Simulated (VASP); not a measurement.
## P: single point with r2SCAN

Crystal: P.

```xyz
2
Lattice="-1.6915 2.5152 1.7846 1.6915 -2.5152 1.7846 1.6915 2.5152 -1.7846" Properties=species:S:1:pos:R:3 pbc="T T T"
P     0.0000    3.7727    0.1903
P     1.6915   -1.2576    1.5943
```

This cell differs from its parent crystal: strain +0.000 along x and y, -0.040 along z.

* Program: VASP 6.6.1
* Task: single point
* Functional: r2SCAN
* Potentials or basis: VASP PAW PBE potentials, release 64 (P)
* Cutoff: 520 eV
* k mesh: 18 × 18 × 18
* Occupations: gaussian, width 0.15 eV
* Spin: no spin polarisation
* Dipole correction: no
* Further INCAR settings: ALGO = Normal; EDIFF = 1e-06; NBANDS = 12

- Pressure: 5.2 GPa
- Largest force: 0.621 eV/Å
- Band gap on the k mesh: zero (bands 5 and 6 overlap by 1.46 eV)

Forces on the atoms (eV/Å):
```
P    0.000  0.000 -0.621
P    0.000  0.000  0.621
```

Stress tensor (GPa, compression positive):
```
 5.66  0.00  0.00
 0.00 -0.01  0.00
 0.00  0.00  9.83
```

Levels at points of the mesh, in eV from the Fermi level:
```tsv
k point	band 3	band 4	band 5	band 6	band 7	band 8
(0.00, 0.00, 0.00)	-3.25	-2.47	-2.14	1.63	2.42	5.00
(0.50, 0.00, 0.00)	-3.81	-2.09	-1.74	0.55	0.62	2.17
(0.00, 0.50, 0.00)	-6.97	-6.14	-5.54	0.38	7.58	8.30
(0.50, 0.50, 0.00)	-3.51	-3.51	-0.22	-0.22	0.86	0.86
(0.50, 0.50, 0.50)	-7.82	-5.91	-5.48	0.05	7.59	9.33
```

Run time: 16 min on 1 thread of Intel(R) Xeon(R) 6975P-C (Granite Rapids), with other jobs on the host, peak memory 0.35 GiB.

Caveat: the cell differs from its parent crystal (strain +0.000 along x and y, -0.040 along z); the stress differs along the axes, from -0 to 10 GPa; the PAW data sets were made with another functional, which shifts forces and pressure a little.
